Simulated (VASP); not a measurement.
# MgMo (L11 type) (R-3m) in VASP: a series of runs, part 2 of 2

VASP 6.6.1.

## (3) Single point, PBEsol

This run uses another cell than the first one, of 16.74 Å³/atom.

Input file INCAR:

```
SYSTEM = MgMo
PREC = Accurate
ENCUT = 520
EDIFF = 1E-6
ISMEAR = -1
SIGMA = 0.03
LREAL = .FALSE.
LASPH = .TRUE.
NELM = 100
ALGO = Normal
ISIF = 2
LWAVE = .FALSE.
LCHARG = .FALSE.
GGA = PS
NBANDS = 15
```

Input file KPOINTS:

```
regular mesh
0
G
  6 6 6
  0 0 0
```

Input file POSCAR:

```
MgMo
1.0
    1.4078522622     -0.8128238825      4.8762299416
    0.0000000000      1.6256477651      4.8762299416
   -1.4078522622     -0.8128238825      4.8762299416
Mg Mo
1 1
Direct
    0.0000000000      0.0000000000      0.0000000000
    0.5000000000      0.5000000000      0.5000000000
```

Potentials or basis: VASP PAW PBE potentials, release 64 (Mg, Mo_sv).

On the command line:

```
> cat potpaw_PBE.64/Mg/POTCAR potpaw_PBE.64/Mo_sv/POTCAR > POTCAR
> mpirun -np 1 vasp_std > vasp.out
```

OUTCAR:

```text
SYSTEM = MgMo
   PREC = Accurate
   ENCUT = 520
   EDIFF = 1E-6
   ISMEAR = -1
   LREAL = .FALSE.
   LASPH = .TRUE.
   NELM = 100
   ISIF = 2
   GGA = PS

 ion  position               nearest neighbor table
   1  0.000  0.000  0.000-   2 2.93   2 2.93   2 2.93   2 2.93   2 2.93   2 2.93
   2  0.500  0.500  0.500-   1 2.93   1 2.93   1 2.93   1 2.93   1 2.93   1 2.93

  LATTYP: Found a trigonal (rhomboedric) cell.
 ALAT       =     5.1400728691
 COS(alpha) =     0.8499604994

  Lattice vectors:

 A1 = (   1.4078522622,  -0.8128238825,   4.8762299416)
 A2 = (   0.0000000000,   1.6256477651,   4.8762299416)
 A3 = (  -1.4078522622,  -0.8128238825,   4.8762299416)

Analysis of symmetry for initial positions (statically):
=====================================================================
 Subroutine PRICEL returns:
 Original cell was already a primitive cell.

 Routine SETGRP: Setting up the symmetry group for a
 trigonal (rhombohedral) supercell.

 Subroutine GETGRP returns: Found 12 space group operations
 (whereof 12 operations were pure point group operations)
 out of a pool of 12 trial point group operations.

The static configuration has the point symmetry D_3d.

Analysis of symmetry for dynamics (positions and initial velocities):
=====================================================================
 Subroutine PRICEL returns:
 Original cell was already a primitive cell.

 Routine SETGRP: Setting up the symmetry group for a
 trigonal (rhombohedral) supercell.

 Subroutine GETGRP returns: Found 12 space group operations
 (whereof 12 operations were pure point group operations)
 out of a pool of 12 trial point group operations.

The dynamic configuration has the point symmetry D_3d.

 Subroutine INISYM returns: Found 12 space group operations
 (whereof 12 operations are pure point group operations),
 and found     1 'primitive' translations

----------------------------------------------------------------------------------------

                                     Primitive cell

  volume of cell :      33.4803

  direct lattice vectors                    reciprocal lattice vectors
     1.407852262 -0.812823883  4.876229942     0.355150901 -0.205046469  0.068358822
     0.000000000  1.625647765  4.876229942     0.000000000  0.410092937  0.068358822
    -1.407852262 -0.812823883  4.876229942    -0.355150901 -0.205046469  0.068358822

  length of vectors
     5.140072869  5.140072869  5.140072869     0.415751303  0.415751303  0.415751303

  position of ions in fractional coordinates (direct lattice)
     0.000000000  0.000000000  0.000000000
     0.500000000  0.500000000  0.500000000

  ion indices of the primitive-cell ions
   primitive index   ion index
                 1           1
                 2           2

----------------------------------------------------------------------------------------

 KPOINTS: regular mesh

Automatic generation of k-mesh.
 Grid dimensions read from file:
 generate k-points for:    6    6    6

 Generating k-lattice:

  Cartesian coordinates                     Fractional coordinates (reciprocal lattice)
     0.059191817 -0.034174411  0.011393137     0.166666667  0.000000000 -0.000000000
     0.000000000  0.068348823  0.011393137     0.000000000  0.166666667  0.000000000
    -0.059191817 -0.034174411  0.011393137    -0.000000000  0.000000000  0.166666667

  Length of vectors
     0.069291884  0.069291884  0.069291884

  Shift w.r.t. Gamma in fractional coordinates (k-lattice)
     0.000000000  0.000000000  0.000000000

 Subroutine IBZKPT returns following result:
 ===========================================

 Found     32 irreducible k-points:

 Following reciprocal coordinates:
            Coordinates               Weight
  0.000000  0.000000  0.000000      1.000000
  0.166667  0.000000  0.000000      6.000000
  0.333333  0.000000  0.000000      6.000000
  0.500000  0.000000  0.000000      3.000000
  0.166667  0.166667  0.000000      6.000000
  0.333333  0.166667  0.000000     12.000000
[... 16 lines left out ...]
  0.500000  0.500000  0.166667      6.000000
 -0.333333  0.500000  0.166667     12.000000
 [... further k-points ...]
   k-points           NKPTS =     32   k-points in BZ     NKDIM =     32   number of bands    NBANDS=     15
   number of dos      NEDOS =    301   number of ions     NIONS =      2
   total plane-waves  NPLWV =  64000
   dimension x,y,z NGX =    40 NGY =   40 NGZ =   40
   dimension x,y,z NGXF=    80 NGYF=   80 NGZF=   80
   ions per type =               1   1
   NGX,Y,Z   is equivalent  to a cutoff of  12.94, 12.94, 12.94 a.u.
   NGXF,Y,Z  is equivalent  to a cutoff of  25.87, 25.87, 25.87 a.u.
 SYSTEM =  MgMo
   PREC   = accura    normal or accurate (medium, high low for compatibility)
   ISTART =      0    job   : 0-new  1-cont  2-samecut
   ICHARG =      2    charge: 1-file 2-atom 10-const
   ISPIN  =      1    spin polarized calculation?
   LNONCOLLINEAR =      F non collinear calculations
   LSORBIT =      F    spin-orbit coupling
   LASPH  =      T    aspherical Exc in radial PAW
   ENCUT  =  520.0 eV  38.22 Ry    6.18 a.u.   9.56  9.56  9.56*2*pi/ulx,y,z
   NELM   =    100;   NELMIN=  2; NELMDL= -5     # of ELM steps
   EDIFF  = 0.1E-05   stopping-criterion for ELM
   LREAL  =      F    real-space projection
   EDIFFG = 0.1E-04   stopping-criterion for IOM
   NSW    =      0    number of steps for IOM
   IBRION =     -1    ionic relax: 0-MD 1-quasi-New 2-CG
   NFREE  =      0    steps in history (QN), initial steepest desc. (CG)
   ISIF   =      2    stress and relaxation
   ISYM   =      2    0-nonsym 1-usesym 2-fastsym
   POTIM  = 0.5000    time-step for ionic-motion
   TEBEG  =    0.0;   TEEND  =   0.0 temperature during run
   PSTRESS=    0.0 pullay stress
   NELECT =      16.0000    total number of electrons
   NUPDOWN=      -1.0000    fix difference up-down
   EMIN   =  10.00;   EMAX   =-10.00  energy-range for DOS
   EFERMI =   0.00;   METHOD = LEGACY
   ISMEAR =    -1;   SIGMA  =   0.03  broadening in eV -4-tet -1-fermi 0-gaus
   EFERMI_NEDOS =   21; number of points for ismear=-14 and -15
   IALGO  =     38    algorithm
   IMIX   =      4    mixing-type and parameters
     AMIX     =   0.40;   BMIX     =  1.00
     AMIX_MAG =   1.60;   BMIX_MAG =  1.00
  volume/ion in A,a.u.               =      16.74       112.97
  Fermi-wavevector in a.u.,A,eV,Ry     =   1.279927  2.418711 22.289240  1.638213
  Thomas-Fermi vector in A             =   2.412384
   LORBIT       =      0    0 simple, 1 ext, 2 COOP (PROOUT), +10 PAW based schemes
   GGA     = PS    functional components
   LHFCALC =     F    Hartree Fock is set to
   AEXX    =    0.0000 exact exchange contribution
   IVDW    =     0    specifies the selected vdW correction
   LEPSILON=     F    determine dielectric tensor
   LRPA    =     F    only Hartree local field effects (RPA)
 non-spin polarized calculation
  energy-cutoff  :      520.00
  volume of cell :       33.48
 maximum number of plane-waves:       912
 NGX is ok and might be reduce to    40

 number of electron      15.9999999 magnetization

 Free energy of the ion-electron system (eV)
  ---------------------------------------------------
  ext. energy  EPLUGINS =         0.00000000
  ---------------------------------------------------
  free energy    TOTEN  =       -12.43604876 eV

  energy without entropy =      -12.42491693  energy(sigma->0) =      -12.43048285

 E-fermi :   7.4763     XC(G=0): -11.3734

 val. band max:        7.4554387109   @ k =   0.5000   0.1667   0.1667
 cond. band min:       7.4802430318   @ k =  -0.3333   0.5000   0.1667
 fundamental gap:      0.0248043208
 Fermi energy:         7.4763273883

 k-point     1 :       0.0000    0.0000    0.0000
  band No.  band energies     occupation
      1     -53.1847      2.00000
      2     -27.3687      2.00000
      3     -26.6786      2.00000
      4     -26.6786      2.00000
      5       0.0970      2.00000
      6       3.7105      2.00000
      7       6.6713      2.00000
      8       7.1809      1.99989
      9       7.1809      1.99989
     10       9.6251      0.00000
     11       9.6251      0.00000
     12      11.3863      0.00000
     13      21.2747      0.00000
     14      22.4378      0.00000
[... 401 lines left out ...]
      2     -27.5806      2.00000
      3     -27.2072      2.00000
      4     -27.0609      2.00000
      5       4.0679      2.00000
      6       4.7048      2.00000
      7       6.8706      2.00000
      8       6.9377      2.00000
      9       7.4802      0.93483
     10       8.5790      0.00000
     11      11.7035      0.00000
     12      13.3392      0.00000
     13      15.2742      0.00000
     14      16.9435      0.00000
     15      19.4248      0.00000

 [... further k-points ...]
[... 5 lines left out ...]
  --------------------------------------------------------------------------------------
  -------------------------------------------------------------------------------------
  Total        0.2623215      0.2623215     -0.1053223     -0.0000000     -0.0000000      0.0000000
  in kB       12.5532313     12.5532313     -5.0401305     -0.0000000     -0.0000000      0.0000000
  external PRESSURE =       6.6887774 kB  Pullay stress =       0.0000000 kB

 VOLUME and BASIS-vectors are now :
 -----------------------------------------------------------------------------
  energy-cutoff  :      520.00
  volume of cell :       33.48
      direct lattice vectors                 reciprocal lattice vectors
     1.407852262 -0.812823883  4.876229942     0.355150901 -0.205046469  0.068358822
     0.000000000  1.625647765  4.876229942     0.000000000  0.410092937  0.068358822
    -1.407852262 -0.812823883  4.876229942    -0.355150901 -0.205046469  0.068358822

 POSITION                                       TOTAL-FORCE (eV/Angst)
 -----------------------------------------------------------------------------------
      0.00000      0.00000      0.00000        -0.000000     -0.000000     -0.000000
      0.00000      0.00000      7.31434         0.000000      0.000000      0.000000
 -----------------------------------------------------------------------------------
    total drift:                                0.000000      0.000000      0.000000

  FREE ENERGIE OF THE ION-ELECTRON SYSTEM (eV)
  ---------------------------------------------------
  free  energy   TOTEN  =       -12.4360487599 eV

  energy  without entropy=      -12.4249169307  energy(sigma->0) =      -12.43048285
```

It took 31 s on 1 thread of Intel Xeon 8481C, shared host; peak memory 0.24 GiB.

What came out:

```
Free energy            : -12.4360 eV
Pressure               : 0.7 GPa
Band gap on the k mesh : zero (bands 8 and 9 overlap by 1.12 eV)
```

Stress tensor (GPa, compression positive):
```
 1.26  0.00  0.00
 0.00  1.26  0.00
 0.00  0.00 -0.50
```

Levels at points of the mesh, in eV from the Fermi level:
| k point | band 6 | band 7 | band 8 | band 9 | band 10 | band 11 |
| --- | --- | --- | --- | --- | --- | --- |
| (0.00, 0.00, 0.00) | -3.77 | -0.81 | -0.30 | -0.30 | 2.15 | 2.15 |
| (0.50, 0.00, 0.00) | -3.27 | -1.51 | -0.13 | 1.12 | 3.86 | 4.26 |
| (0.50, 0.50, 0.00) | -3.41 | -0.66 | -0.62 | 1.18 | 2.28 | 4.26 |
| (0.50, 0.50, 0.50) | -5.43 | -2.18 | -0.29 | -0.29 | 2.19 | 2.19 |

Caveat: the k points lie up to 0.44 Å⁻¹ apart, too coarse for converged energies and pressures of a metal; the PAW data sets were made with another functional, which shifts forces and pressure a little.

The gap in the log of VASP goes by the Fermi energy; the results here count the filled bands.